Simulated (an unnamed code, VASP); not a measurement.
## Be in VASP and in the unnamed code

```
Be
1.0
     2.82755    0.00000    0.00000
    -1.41377    2.44873    0.00000
     0.00000    0.00000    4.66546
Be
4
Direct
  0.33333 0.66667 0.43750
  0.66667 0.33333 0.93750
  0.66667 0.33333 0.56250
  0.33333 0.66667 0.06250
```

Alike in both runs: task relaxation of cell and atoms; functional r2SCAN; k mesh 9 × 9 × 4; occupations gaussian, width 0.1 eV; no spin polarisation.

```csv
,VASP,unnamed code
version,VASP 6.6.1,unnamed code
potentials or method,"VASP PAW PBE potentials, release 64 (Be), cutoff 600 eV","scalar-relativistic, plane waves, PAW"
valence electrons in the cell,8,8
```

```tsv
	VASP	unnamed code	unnamed code less VASP
gap on the k mesh at the Fermi level, each at its own relaxed structure (eV)	none	none	-
relaxed volume (Å³/atom)	11.92	11.85	-0.075
relaxed length of the cell vector where the two differ most in proportion (Å)	3.719	3.710	-0.0091
```

VASP's potentials were made for PBE, not for r2SCAN. A gap of «none» marks a metal or a gap that the smearing closes.

Noted on VASP's run: the volume moved by over 15 %.
